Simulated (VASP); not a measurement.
Input of a VASP 6.6.1 run:

INCAR

```
ALGO = Normal
EDIFF = 1E-6
ENCUT = 520
GGA = PE
GGA_COMPAT = F
ISIF = 2
ISMEAR = -1
LASPH = T
LCHARG = F
LREAL = F
LWAVE = F
NBANDS = 80
NELECT = 126.0
NELM = 120
PREC = Accurate
SIGMA = 0.01
```

KPOINTS

```
k-points
0
Gamma
  1 1 1
```

Contents of POSCAR:

```
MgSi10N16
1.0
    7.6633883300      0.0000000000      0.0000000000
   -3.8316941700      6.6366889800      0.0000000000
    0.0000000000      0.0000000000      5.8522780000
Si Mg N
10 1 16
Direct
    0.2074752715      0.8320694275      0.3697054378
    0.8070007049      0.5696278689      0.1265319248
    0.1865561858      0.4169906121      0.3753449511
    0.5719154244      0.7241895792      0.3771235748
    0.7639839200      0.1583812355      0.1267639712
    0.2075093301      0.8319895684      0.8835913126
    0.8218911597      0.5808031703      0.6265150083
    0.1866831160      0.4169579151      0.8784550221
    0.5722532817      0.7245346308      0.8762434047
    0.7761454344      0.1545094253      0.6266672568
    0.4131980347      0.2357622912      0.6271289573
    0.3209199505      0.6806913829      0.3765863481
    0.6704192417      0.3169535300      0.1262446863
    0.9517154266      0.6474269041      0.3735019081
    0.2528032155      0.9529093527      0.1266281267
    0.6883831916      0.7146516907      0.1266959635
    0.4101272719      0.4205360547      0.3886392615
    0.0415511050      0.3126090444      0.1268787983
    0.6978367046      0.0147748373      0.3765805384
    0.3211339494      0.6807302578      0.8768633342
    0.7001780214      0.3263303443      0.6263280726
    0.9517289734      0.6473749204      0.8795554483
    0.2456793983      0.9444033039      0.6267321887
    0.6979166324      0.7217189195      0.6266728956
    0.4100227354      0.4202280698      0.8653045874
    0.0466531076      0.3020726157      0.6268442818
    0.6981462517      0.0147975896      0.8769043439
```

Potentials or basis: VASP PAW PBE potentials, release 64 (Si, Mg, N).

Command:

```bash
$ cat potpaw_PBE.64/Si/POTCAR potpaw_PBE.64/Mg/POTCAR potpaw_PBE.64/N/POTCAR > POTCAR
$ mpirun -np 1 vasp_gam > vasp.out
```

Q: Estimate the largest force.

A: 0.039 eV/Å.

Forces on the atoms (eV/Å):
```
Si   0.004 -0.023  0.007
Si  -0.007  0.038 -0.001
Si  -0.011 -0.022 -0.002
Si   0.014  0.014  0.002
Si   0.013 -0.034 -0.005
Si   0.002 -0.028  0.004
Si  -0.009  0.004  0.005
Si  -0.027 -0.018 -0.004
Si   0.002  0.009  0.006
Si  -0.006 -0.016  0.007
Mg  -0.007  0.025 -0.011
N   -0.024  0.030  0.007
N    0.004  0.001  0.014
N    0.003  0.018  0.007
N    0.006 -0.009 -0.001
N   -0.008 -0.014  0.002
N    0.018 -0.017 -0.009
N   -0.009  0.014  0.002
N    0.015  0.001 -0.005
N   -0.029  0.023 -0.007
N    0.007  0.004  0.009
N    0.005  0.020  0.000
N    0.013 -0.017 -0.018
N    0.011 -0.027  0.000
N    0.023  0.000 -0.001
N   -0.010  0.015  0.003
N    0.005  0.008 -0.010
```

Caveat: the k points lie up to 1.07 Å⁻¹ apart; the cell carries a net charge on a neutralising background, which shifts energy and pressure.

Time and hardware: the PBE single point behind this (27 atoms in its input) took 38 s of wall time on one MPI rank of Intel Xeon 6975P-C (Granite Rapids). The host was shared, so the time is rough.
